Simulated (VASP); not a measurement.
# Te2Mo in VASP: single point with r2SCAN

Aim: the single point of Te2Mo with r2SCAN.

Everything below comes from runs of VASP 6.6.1. Logs are shortened: lines on timing, memory, paths and dates and some standing lists are left out, and cuts for length are marked.

### Step 1. The cell of the first run

The cell holds a slab with vacuum, 9 atoms: a = 17.882 Å, b = 3.560 Å, c = 9.661 Å, α = 100.62°, β = 100.57°, γ = 84.29°.

### Step 2. Single point, r2SCAN (the distance across one plane changed)

File POSCAR:

```
Te2Mo
1.0
   -1.7801164070     -3.0832520603     17.5240578200
    1.7801164070     -3.0832520603      0.0000000000
    7.3336967131      6.2896131450      0.0433205776
Te Mo
6 3
Direct
    0.8974436662      0.2541906483      0.1665749627
    0.8966416546      0.9168066718      0.4910049982
    0.8958396431      0.5794226953      0.8154350337
    0.0999649009      0.5104988264      0.8817125537
    0.1015689240      0.1852667794      0.2328524827
    0.1007669124      0.8478828029      0.5572825182
   -0.0018303908      0.9907554197      0.7404304486
   -0.0002263678      0.6655233726      0.0915703775
   -0.0010283793      0.3281393962      0.4160004130
```

File INCAR.step1:

```
ALGO = Normal ; EDIFF = 1E-4
ENCUT = 520 ; GGA = PE
ISMEAR = 0 ; ISYM = 0
KPAR = 4 ; LASPH = True
LCHARG = False ; LREAL = False
LWAVE = True ; NBANDS = 49
NELM = 100 ; PREC = Accurate
SIGMA = 0.05
```

File INCAR.step2:

```
ALGO = Normal ; EDIFF = 1E-7
ENCUT = 520 ; ISIF = 2
ISMEAR = 0 ; ISTART = 1
ISYM = 0 ; KPAR = 4
LASPH = True ; LCHARG = False
LMIXTAU = True ; LREAL = False
LWAVE = False ; METAGGA = R2SCAN
NBANDS = 49 ; NELM = 100
PREC = Accurate ; SIGMA = 0.05
```

File KPOINTS:

```
k-points
0
Gamma
  2 8 3
```

Potentials or basis: VASP PAW PBE potentials, release 64 (Te, Mo_sv).

Command:

```console
$ cat potpaw_PBE.64/Te/POTCAR potpaw_PBE.64/Mo_sv/POTCAR > POTCAR
$ cp INCAR.step1 INCAR
$ mpirun -np 4 vasp_std > vasp.out
$ cp INCAR.step2 INCAR
$ mpirun -np 4 vasp_std > vasp.out
```

OUTCAR:

```text
EDIFF = 1E-7
   ENCUT = 520
   ISIF = 2
   ISMEAR = 0
   ISTART = 1
   ISYM = 0
   LASPH = True
   LREAL = False
   METAGGA = R2SCAN
   NELM = 100
   PREC = Accurate

 ion  position               nearest neighbor table
   1  0.897  0.254  0.167-   8 2.73   8 2.73   9 2.73   2 3.56   2 3.56   5 3.58
   2  0.897  0.917  0.491-   9 2.73   9 2.73   7 2.73   3 3.56   3 3.56   1 3.56   1 3.56   6 3.58

   3  0.896  0.579  0.815-   7 2.73   7 2.73   8 2.94   2 3.56   2 3.56   4 3.58
   4  0.100  0.510  0.882-   7 2.73   7 2.73   8 2.89   6 3.56   6 3.56   3 3.58
   5  0.102  0.185  0.233-   9 2.73   8 2.73   8 2.73   6 3.56   6 3.56   1 3.58
   6  0.101  0.848  0.557-   7 2.73   9 2.73   9 2.73   4 3.56   4 3.56   5 3.56   5 3.56   2 3.58

   7  0.998  0.991  0.740-   6 2.73   4 2.73   4 2.73   3 2.73   3 2.73   2 2.73
   8  1.000  0.666  0.092-   1 2.73   1 2.73   5 2.73   5 2.73   4 2.89   3 2.94
   9  0.999  0.328  0.416-   1 2.73   6 2.73   6 2.73   5 2.73   2 2.73   2 2.73

IMPORTANT INFORMATION: All symmetrisations will be switched off!
NOSYMM: (Re-)initialisation of all symmetry stuff for point group C_1.

----------------------------------------------------------------------------------------

                                     Primitive cell

  volume of cell :     592.9268

  direct lattice vectors                    reciprocal lattice vectors
    -1.780116407 -3.083252060 17.524057820    -0.000225269 -0.000130059  0.057018643
     1.780116407 -3.083252060  0.000000000     0.186115925 -0.216878794 -0.019252617
     7.333696713  6.289613145  0.043320578     0.091126073  0.052611663  0.018513408

  length of vectors
    17.882054137  3.560232814  9.661481132     0.057019236  0.286437100  0.106839574

  position of ions in fractional coordinates (direct lattice)
     0.897443666  0.254190648  0.166574963
     0.896641655  0.916806672  0.491004998
     0.895839643  0.579422695  0.815435034
     0.099964901  0.510498826  0.881712554
     0.101568924  0.185266779  0.232852483
     0.100766912  0.847882803  0.557282518
     0.998169609  0.990755420  0.740430449
     0.999773632  0.665523373  0.091570377
     0.998971621  0.328139396  0.416000413

  ion indices of the primitive-cell ions
   primitive index   ion index
                 1           1
                 2           2
                 3           3
                 4           4
                 5           5
                 6           6
                 7           7
                 8           8
                 9           9

----------------------------------------------------------------------------------------

 KPOINTS: k-points

Automatic generation of k-mesh.
 Grid dimensions read from file:
 generate k-points for:    2    8    3

 Generating k-lattice:

  Cartesian coordinates                     Fractional coordinates (reciprocal lattice)
    -0.000112635 -0.000065030  0.028509321     0.500000000  0.000000000  0.000000000
     0.023264491 -0.027109849 -0.002406577    -0.000000000  0.125000000  0.000000000
     0.030375358  0.017537221  0.006171136     0.000000000  0.000000000  0.333333333

  Length of vectors
     0.028509618  0.035804637  0.035613191

  Shift w.r.t. Gamma in fractional coordinates (k-lattice)
     0.000000000  0.000000000  0.000000000

 -----------------------------------------------------------------------------
|                                                                             |
|           W    W    AA    RRRRR   N    N  II  N    N   GGGG   !!!           |
|           W    W   A  A   R    R  NN   N  II  NN   N  G    G  !!!           |
|           W    W  A    A  R    R  N N  N  II  N N  N  G       !!!           |
|           W WW W  AAAAAA  RRRRR   N  N N  II  N  N N  G  GGG   !            |
|           WW  WW  A    A  R   R   N   NN  II  N   NN  G    G                |
|           W    W  A    A  R    R  N    N  II  N    N   GGGG   !!!           |
|                                                                             |
|     Your reciprocal lattice and k-lattice belong to different lattice       |
|     classes:                                                                |
|                                                                             |
|        The reciprocal lattice is base-centered monoclinic,                  |
|        whereas your k-lattice is triclinic.                                 |
|                                                                             |
|     Results are often still useful ...                                      |
|                                                                             |
 -----------------------------------------------------------------------------

 WARNING: IBZKPT: internal override: KBLOWUP is changed to .FALSE.
      ... skipping the blow-up phase ...

 Subroutine IBZKPT returns following result:
 ===========================================

 Found     26 irreducible k-points:

 Following reciprocal coordinates:
            Coordinates               Weight
  0.000000  0.000000  0.000000      1.000000
  0.500000 -0.000000  0.000000      1.000000
 -0.000000  0.125000  0.000000      2.000000
  0.500000  0.125000 -0.000000      2.000000
 -0.000000  0.250000  0.000000      2.000000
  0.500000  0.250000  0.000000      2.000000
[... 16 lines left out ...]
  0.000000 -0.250000  0.333333      2.000000
  0.500000 -0.250000  0.333333      2.000000
 [... further k-points ...]
   k-points           NKPTS =     26   k-points in BZ     NKDIM =     26   number of bands    NBANDS=     49
   number of dos      NEDOS =    301   number of ions     NIONS =      9
   total plane-waves  NPLWV = 282240
   dimension x,y,z NGX =   140 NGY =   28 NGZ =   72
   dimension x,y,z NGXF=   280 NGYF=   56 NGZF=  144
   ions per type =               6   3
   NGX,Y,Z   is equivalent  to a cutoff of  13.02, 13.07, 12.39 a.u.
   NGXF,Y,Z  is equivalent  to a cutoff of  26.03, 26.15, 24.78 a.u.
 SYSTEM =  unknown system
   PREC   = accura    normal or accurate (medium, high low for compatibility)
   ISTART =      1    job   : 0-new  1-cont  2-samecut
   ICHARG =      0    charge: 1-file 2-atom 10-const
   ISPIN  =      1    spin polarized calculation?
   LNONCOLLINEAR =      F non collinear calculations
   LSORBIT =      F    spin-orbit coupling
   LASPH  =      T    aspherical Exc in radial PAW
   ENCUT  =  520.0 eV  38.22 Ry    6.18 a.u.  33.25  6.62 17.96*2*pi/ulx,y,z
   NELM   =    100;   NELMIN=  2; NELMDL=  0     # of ELM steps
   EDIFF  = 0.1E-06   stopping-criterion for ELM
   LREAL  =      F    real-space projection
   EDIFFG = 0.1E-05   stopping-criterion for IOM
   NSW    =      0    number of steps for IOM
   IBRION =     -1    ionic relax: 0-MD 1-quasi-New 2-CG
   NFREE  =      0    steps in history (QN), initial steepest desc. (CG)
   ISIF   =      2    stress and relaxation
   ISYM   =      0    0-nonsym 1-usesym 2-fastsym
   POTIM  = 0.5000    time-step for ionic-motion
   TEBEG  =    0.0;   TEEND  =   0.0 temperature during run
   PSTRESS=    0.0 pullay stress
   NELECT =      78.0000    total number of electrons
   NUPDOWN=      -1.0000    fix difference up-down
   EMIN   =  10.00;   EMAX   =-10.00  energy-range for DOS
   EFERMI =   0.00;   METHOD = LEGACY
   ISMEAR =     0;   SIGMA  =   0.05  broadening in eV -4-tet -1-fermi 0-gaus
   EFERMI_NEDOS =   21; number of points for ismear=-14 and -15
   IALGO  =     38    algorithm
   IMIX   =      4    mixing-type and parameters
     AMIX     =   0.40;   BMIX     =  1.00
     AMIX_MAG =   1.60;   BMIX_MAG =  1.00
  volume/ion in A,a.u.               =      65.88       444.59
  Fermi-wavevector in a.u.,A,eV,Ry     =   0.832606  1.573397  9.431996  0.693232
  Thomas-Fermi vector in A             =   1.945690
   LORBIT       =      0    0 simple, 1 ext, 2 COOP (PROOUT), +10 PAW based schemes
   METAGGA = R2SCAN    functional components
   LHFCALC =     F    Hartree Fock is set to
   AEXX    =    0.0000 exact exchange contribution
   IVDW    =     0    specifies the selected vdW correction
   LEPSILON=     F    determine dielectric tensor
   LRPA    =     F    only Hartree local field effects (RPA)
 non-spin polarized calculation
 Gauss-broadening in eV      SIGMA  =   0.05
  energy-cutoff  :      520.00
  volume of cell :      592.93
 maximum number of plane-waves:     16014
 NGX is ok and might be reduce to   140

 number of electron      77.9999997 magnetization

 Free energy of the ion-electron system (eV)
  ---------------------------------------------------
  ext. energy  EPLUGINS =         0.00000000
  ---------------------------------------------------
  free energy    TOTEN  =      -233.06157392 eV

  energy without entropy =     -233.06157392  energy(sigma->0) =     -233.06157392

 E-fermi :   0.1410     XC(G=0):  -4.7242

 val. band max:       -0.1854324833   @ k =   0.5000   0.3750   0.3333
 cond. band min:       0.8617307969   @ k =  -0.0000   0.3750   0.3333
 fundamental gap:      1.0471632802
 Fermi energy:         0.1409526852

 k-point     1 :       0.0000    0.0000    0.0000
  band No.  band energies     occupation
      1     -62.8673      2.00000
      2     -62.8477      2.00000
      3     -62.8028      2.00000
      4     -36.2787      2.00000
      5     -36.2739      2.00000
      6     -36.2562      2.00000
[... 41 lines left out ...]
     48       3.1221      0.00000
     49       3.2202      0.00000

 k-point     2 :       0.5000   -0.0000    0.0000
  band No.  band energies     occupation
      1     -62.8673      2.00000
      2     -62.8477      2.00000
      3     -62.8028      2.00000
      4     -36.2787      2.00000
      5     -36.2739      2.00000
      6     -36.2562      2.00000
[... 1136 lines left out ...]
 k-point    24 :       0.5000   -0.2500    0.3333
  band No.  band energies     occupation
      1     -62.8649      2.00000
      2     -62.8453      2.00000
      3     -62.8006      2.00000
      4     -36.2797      2.00000
      5     -36.2648      2.00000
      6     -36.2482      2.00000
[... 41 lines left out ...]
     48       2.2680      0.00000
     49       3.1555      0.00000

 [... further k-points ...]

------------------------ aborting loop because EDIFF is reached ----------------------------------------

  FORCE on cell =-STRESS in cart. coord.  units (eV):
  Direction    XX          YY          ZZ          XY          YZ          ZX
  --------------------------------------------------------------------------------------
  -------------------------------------------------------------------------------------
  Total       -3.8856572     -1.9426324     -1.4736644     -1.6802445     -0.1625235     -0.2809980
  in kB      -10.4996303     -5.2492850     -3.9820628     -4.5402734     -0.4391630     -0.7592988
  external PRESSURE =      -6.5769927 kB  Pullay stress =       0.0000000 kB

 VOLUME and BASIS-vectors are now :
 -----------------------------------------------------------------------------
  energy-cutoff  :      520.00
  volume of cell :      592.93
      direct lattice vectors                 reciprocal lattice vectors
    -1.780116407 -3.083252060 17.524057820    -0.000225269 -0.000130059  0.057018643
     1.780116407 -3.083252060  0.000000000     0.186115925 -0.216878794 -0.019252617
     7.333696713  6.289613145  0.043320578     0.091126073  0.052611663  0.018513408

 POSITION                                       TOTAL-FORCE (eV/Angst)
 -----------------------------------------------------------------------------------
      0.07655     -2.50309     15.73407        -0.229620     -0.132789      0.033404
      3.63678     -2.50309     15.73407         0.000961      0.000503     -0.037041
      5.41689      0.58017     15.73407         0.779296      0.449622      0.493203
      7.19701      3.66342      1.78999         0.686388      0.396035     -0.338172
      1.85666      0.58017      1.78999        -0.255211     -0.147527     -0.017860
      5.41689      0.58017      1.78999         0.000316      0.000136      0.045746
      5.41689     -1.47534     17.52406         0.087452      0.050833     -0.015397
      0.07655     -4.55859     17.52406        -1.073605     -0.619445     -0.152586
      1.85666     -1.47534     17.52406         0.004022      0.002631     -0.011296
 -----------------------------------------------------------------------------------
    total drift:                                0.000484      0.000859      0.000841

  FREE ENERGIE OF THE ION-ELECTRON SYSTEM (eV)
  ---------------------------------------------------
  free  energy   TOTEN  =      -233.0615739221 eV

  energy  without entropy=     -233.0615739221  energy(sigma->0) =     -233.06157392
```

Wall time 30 min (4 MPI ranks of Oxide Virtual Turin-like, shared host); peak memory 1.1 GiB.

Results:

* Free energy: -233.0616 eV
* Largest force: 1.249 eV/Å
* Band gap on the k mesh: 1.05 eV

Forces in eV/Å, atoms in the order of the input:
```
Te  -0.230 -0.133  0.033
Te   0.001  0.001 -0.037
Te   0.779  0.450  0.493
Te   0.686  0.396 -0.338
Te  -0.255 -0.148 -0.018
Te   0.000  0.000  0.046
Mo   0.087  0.051 -0.015
Mo  -1.074 -0.619 -0.153
Mo   0.004  0.003 -0.011
```

Caveat: the cell differs from its parent crystal (the distance across one plane changed); there is no dipole correction, which matters where the two faces differ; the PAW data sets were made with another functional, which shifts forces and pressure a little; spin-orbit coupling is left out, which moves the levels of the heavy elements.
